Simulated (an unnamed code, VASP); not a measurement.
One calculation of SnO2, two programs

The input INCAR:

```
PREC = Accurate
ENCUT = 520
EDIFF = 1E-6
ISMEAR = 0
SIGMA = 0.05
LREAL = False
LASPH = True
NELM = 60
ALGO = Normal
ISIF = 2
LWAVE = False
LCHARG = True
GGA = PS
LELF = True
LVHAR = True
NBANDS = 20
```

Contents of KPOINTS:

```
Automatic mesh
0
Gamma
  12 12 12
```

Contents of POSCAR:

```
SnO2
1.0
    1.6170930752      0.9336291223      4.7285836952
   -1.6170930752      0.9336291223      4.7285836952
    0.0000000000     -1.8672582446      4.7285836952
Sn O
1 2
Direct
    0.5000000000      0.5000000000      0.5000000000
    0.2371700000      0.2371700000      0.2371700000
    0.7628300000      0.7628300000      0.7628300000
```

Input for the unnamed code:

```yaml
crystal:
  lattice:
    - [1.6170930752, 0.9336291223, 4.7285836952]
    - [-1.6170930752, 0.9336291223, 4.7285836952]
    - [0.0, -1.8672582446, 4.7285836952]
  atoms:
    - { symbol: Sn, position: [0.5, 0.5, 0.5] }
    - { symbol: O, position: [0.23717, 0.23717, 0.23717] }
    - { symbol: O, position: [0.76283, 0.76283, 0.76283] }
basis:
  ecutwfc: 420
kpoints:
  mp_grid: { grid: [12, 12, 12] }
hamiltonian:
  xc: pbesol
scf:
  occupations: { method: gaussian, width: 0.05 }
output:
  forces: true
  stress: true
  eigenvalues: true
```

Change from the starting cell: strain -0.0150 x Voigt [0, 0, 1, 0, 0, 0], atoms carried along.

Alike in both runs: task single point; functional PBEsol; k mesh 12 × 12 × 12; occupations gaussian, width 0.05 eV; no spin polarisation.

|  | VASP | unnamed code |
| --- | --- | --- |
| version | VASP 6.6.1 | unnamed code |
| potentials or method | VASP PAW PBE potentials, release 64 (Sn_d, O) | scalar-relativistic, plane waves, PAW |
| plane-wave cutoff (eV) | 520 | 420 |
| valence electrons in the cell | 26 | 26 |

|  | VASP | unnamed code | unnamed code less VASP |
| --- | --- | --- | --- |
| gap on the k mesh at the Fermi level (eV) | 1.84 | 1.86 | +0.020 |
| least direct gap on the mesh (eV) | 1.96 | 1.98 | +0.016 |
| pressure (GPa) | -3.4 | -4.0 | -0.52 |
| traceless stress, the component that is largest in VASP (GPa) | 1.22 | 1.60 | +0.385 |
| rms of the force components (eV/Å) | 0.073 | 0.095 | +0.0224 |

VASP's potentials were made for PBE, not for PBEsol. Atom by atom the forces differ by 0.022 eV/Å (rms over components).

How long it took:

|  | unnamed code | VASP |
| --- | --- | --- |
| wall time | 12 s | not given |
| run on | 1 thread | 1 core |
| processor | not recorded | Intel Xeon Platinum 8559C (Emerald Rapids) |
| launch command | `dft run input.yaml --threads 1 --pin off --max-ram 1228MiB --backend cpu --events-out ev --progress --plain --runs-dir out` | `mpirun -np 1 vasp_std > vasp.out` |

Each run was timed once on a shared host, so it is rough. A run may also have computed things that aren't shown. The unnamed code was a development build.
